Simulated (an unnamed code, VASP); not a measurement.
## Ta2Si: VASP beside the unnamed code

Contents of INCAR:

```
SYSTEM = Ta2Si
PREC = Accurate ; ENCUT = 520
EDIFF = 1E-7 ; ISMEAR = 0
SIGMA = 0.1 ; LREAL = .FALSE.
LASPH = .TRUE. ; NELM = 80
ALGO = Normal ; ISIF = 2
LWAVE = .FALSE. ; LCHARG = .TRUE.
GGA = PS ; LELF = .TRUE.
LVHAR = .TRUE. ; NBANDS = 35
```

KPOINTS

```
regular mesh
0
G
  1 1 1
  0 0 0
```

Contents of POSCAR:

```
Ta2Si
1.0
   -3.1352151937      3.0490344036      2.5335149993
    3.0934842448     -3.0435399949      2.4757331291
    3.1303686861      3.0386934872     -2.5267923988
Ta Si
4 2
Direct
    0.6550624683      0.8006492982      0.5160073376
    0.8287755016      0.3508092333      0.1609851986
    0.3803075488      0.1684540182      0.5109796438
    0.1759711353      0.6916033230      0.8411975825
    0.2697333859      0.2604811963     -0.0109546062
    0.7722034753      0.7847609141     -0.0022377297
```

Input for the unnamed code:

```yaml
crystal:
  lattice:
    - [-3.1352151937, 3.0490344036, 2.5335149993]
    - [3.0934842448, -3.0435399949, 2.4757331291]
    - [3.1303686861, 3.0386934872, -2.5267923988]
  atoms:
    - { symbol: Ta, position: [0.6550624683, 0.8006492982, 0.5160073376] }
    - { symbol: Ta, position: [0.8287755016, 0.3508092333, 0.1609851986] }
    - { symbol: Ta, position: [0.3803075488, 0.1684540182, 0.5109796438] }
    - { symbol: Ta, position: [0.1759711353, 0.691603323, 0.8411975825] }
    - { symbol: Si, position: [0.2697333859, 0.2604811963, -0.0109546062] }
    - { symbol: Si, position: [0.7722034753, 0.7847609141, -0.0022377297] }
basis:
  ecutwfc: 420
kpoints:
  mp_grid: { grid: [1, 1, 1] }
hamiltonian:
  xc: pbesol
scf:
  occupations: { method: gaussian, width: 0.1 }
output:
  forces: true
  stress: true
  eigenvalues: true
```

Change from the starting cell: kmesh displaced: [1, 1, 1] Gamma-centred.

Alike in both runs: task single point; functional PBEsol; k mesh 1 × 1 × 1; occupations gaussian, width 0.1 eV; no spin polarisation.

|  | VASP | unnamed code |
| --- | --- | --- |
| version | VASP 6.6.1 | unnamed code |
| potentials or method | VASP PAW PBE potentials, release 64 (Ta_pv, Si) | scalar-relativistic, plane waves, PAW |
| plane-wave cutoff (eV) | 520 | 420 |
| valence electrons in the cell | 52 | 60 |

```csv
,VASP,unnamed code,unnamed code less VASP
gap on the k mesh at the Fermi level (eV),0.45,0.45,+0.001
least direct gap on the mesh (eV),0.45,0.45,+0.001
pressure (GPa),12.0,11.5,-0.44
"traceless stress, the component that is largest in VASP (GPa)",27.18,27.08,-0.102
rms of the force components (eV/Å),2.028,2.021,-0.0070
```

VASP's potentials were made for PBE, not for PBEsol. Atom by atom the forces differ by 0.011 eV/Å (rms over components). VASP's potentials hold 52 valence electrons a cell and the unnamed code's 60, so a difference there can come from the potentials and not from the codes.

The k mesh is coarse, so the values compare programs but aren't converged. Neither program's run includes spin-orbit coupling.

How long it took:

|  | VASP | unnamed code |
| --- | --- | --- |
| wall time | not given | 2.5 s |
| run on | 1 core | 1 thread |
| processor | AMD EPYC 9R45 (Zen 5) | Intel Xeon at 2.5 GHz (Skylake/Cascade Lake) |
| launch command | `mpirun -np 1 vasp_gam > vasp.out` | `dft run input.yaml --threads 1 --pin off --max-ram 2560MiB --backend cpu --events-out ev --progress --plain --runs-dir out` |

Each time is that of a single run on a shared host, so it is rough. A time includes anything else that the run computed. The unnamed code was a development build.
